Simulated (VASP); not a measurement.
Input of a VASP 6.6.1 run:

File INCAR:

```
SYSTEM = Re
ALGO = Normal
EDIFF = 1E-8
ENCUT = 600
GGA = PS
IBRION = 6
ISIF = 3
ISMEAR = -1
LASPH = .TRUE.
LCHARG = .FALSE.
LREAL = .FALSE.
LWAVE = .FALSE.
NBANDS = 14
NELM = 100
NFREE = 2
NSW = 1
POTIM = 0.015
PREC = Accurate
SIGMA = 0.05
```

The input KPOINTS:

```
k-points
0
G
  8 8 5
  0 0 0
```

Contents of POSCAR:

```
Re
1.0
    2.7608000000      0.0000000000      0.0000000000
   -1.3804000000      2.3909229348      0.0000000000
    0.0000000000      0.0000000000      4.4582000000
Re
2
Direct
    0.6666666667      0.3333333333      0.7500000000
    0.3333333333      0.6666666667      0.2500000000
```

Potentials or basis: VASP PAW PBE potentials, release 64 (Re).

Run with:

```sh
$ cat potpaw_PBE.64/Re/POTCAR > POTCAR
$ mpirun -np 1 vasp_std > vasp.out
```

Question: What does it give for the Voigt bulk modulus?

Answer: 383 GPa.

Question: Predict the highest phonon frequency at Γ.

Answer: 130 cm⁻¹.

Elastic tensor in Voigt notation (GPa, in the Cartesian axes of the cell as first typed):
```
685 258 196   0   0   0
258 685 196   0   0   0
196 196 776   0   0   0
  0   0   0 180   0   0
  0   0   0   0 180   0
  0   0   0   0   0 213
```

On the elastic constants: the cell is under a tension of 4.2 GPa (a pressure of −4.2 GPa), the mean of the first three numbers on the first "in kB" line of OUTCAR. By convention, VASP's IBRION = 6 tables give the curvature of the energy in logarithmic strain, while the moduli and stability follow from the slopes of stress against strain. In a stressed cell the two differ by the pressure in the nine constants of the upper-left block (C11, C12, …, C33). So 4.2 GPa was taken from those nine, and the others, such as C44, are unchanged. That makes C11 685 GPa in place of 689, and the Voigt bulk modulus 383 GPa in place of 387.

Caveat: the cell is under stress, which shifts elastic constants; the PAW data sets were made with another functional, which shifts forces and pressure a little.

Run time: the PBEsol elastic-constant run behind this (2 atoms in its input) took 2.5 min (wall time) on one MPI rank of Intel Xeon 6975P-C (Granite Rapids). The host was shared, so the time is rough.
